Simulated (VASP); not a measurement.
Runs of VASP 6.6.1 on PtSe2. The structure is that of space group P-3m1 (No. 164), or close to it. The cells are those of the table. 

```tsv
cell	gap on the mesh (eV)	pressure (GPa)	largest force (eV/Å)
a = 3.773, b = 3.773, c = 5.129 Å, angles 90.0, 90.0, 120.0°, 3 atoms	none	2.1	0.11
a = 3.661, b = 3.661, c = 4.976 Å, angles 90.0, 90.0, 120.0°, 3 atoms	none	15.8	1.30
a = 3.699, b = 3.699, c = 5.028 Å, angles 90.0, 90.0, 120.0°, 3 atoms	none	(a)	0.85
a = 3.736, b = 3.736, c = 5.079 Å, angles 90.0, 90.0, 120.0°, 3 atoms	none	5.9	0.46
```

Alike in all rows: task single point; level PBE; potentials or basis VASP PAW PBE potentials, release 64 (Pt, Se); no spin polarisation; k mesh 9 × 9 × 6; cutoff (eV) 500; smearing gaussian 0.05 eV.

Task: Fill in the values left out.

Result: (a) 10.4.

Caveats: spin-orbit coupling is left out, which moves the levels of the heavy elements; the cell stands under pressure (at least some runs); forces of over 1 eV/Å act on the atoms, so gaps and moduli don't describe the material at rest (at least some runs).

A k mesh can miss the band edges, and the runs leave out spin-orbit coupling on Pt, Se.

A gap of «none» marks levels without a gap at the run's occupations.

Run times: 4 timed runs behind this (PBE single point; inputs of 3 atoms) needed 46 to 74 s of wall time each, on one MPI rank of Intel Xeon 8481C. Launch command: `mpirun -np 1 vasp_std > vasp.out`. The hosts were shared, so the times are rough.
